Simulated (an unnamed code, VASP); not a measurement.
# HfH2: VASP beside the unnamed code

```xyz
6
Lattice="0.0000 2.9820 2.9820 2.9820 0.0000 2.9820 2.9820 2.9820 0.0000" Properties=species:S:1:pos:R:3 pbc="T T T"
Hf    0.0000    0.0000    0.0000
Hf    1.4910    1.4910    1.4910
H     3.7275    3.7275    3.7275
H     3.7275    2.2365    2.2365
H     2.2365    2.2365    3.7275
H     2.2365    3.7275    2.2365
```

Alike in both runs: task relaxation of cell and atoms; functional PBE; k mesh 6 × 6 × 6; occupations gaussian, width 0.1 eV; no spin polarisation.

|  | VASP | unnamed code |
| --- | --- | --- |
| version | VASP 6.6.1 | unnamed code |
| potentials or method | VASP PAW PBE potentials, release 64 (Hf_pv, H), cutoff 600 eV | scalar-relativistic, plane waves, PAW |
| valence electrons in the cell | 24 | 56 |

```tsv
	VASP	unnamed code	unnamed code less VASP
gap on the k mesh at the Fermi level, each at its own relaxed structure (eV)	none	none	-
relaxed volume (Å³/atom)	10.53	10.52	-0.016
relaxed cell length with the largest relative difference (Å)	4.471	4.469	-0.0023
```

A gap of «none» marks a metal or a gap that the smearing closes. VASP's potentials hold 24 valence electrons a cell and the unnamed code's 56, so a difference there can come from the potentials and not from the codes.

Neither program's run includes spin-orbit coupling. Noted on VASP's run: the volume moved by over 15 %.

Cost of the runs:

|  | VASP | unnamed code |
| --- | --- | --- |
| wall time | not given | 9.5 s |
| run on | 1 core | 1 thread |
| processor | Intel Xeon Platinum 8488C (Sapphire Rapids) | Arm Neoverse V2 |
| launch command | `mpirun -np 1 vasp_std > vasp.out` | `dft run input.yaml --threads 1 --pin off --max-ram 2560MiB --backend cpu --events-out ev --progress --plain --runs-dir out` |

Each time is that of a single run on a host shared with other jobs, which can slow it. The unnamed code's time covers its whole relaxation, of 5 steps. The unnamed code was a development build. These times show the scale of the cost.
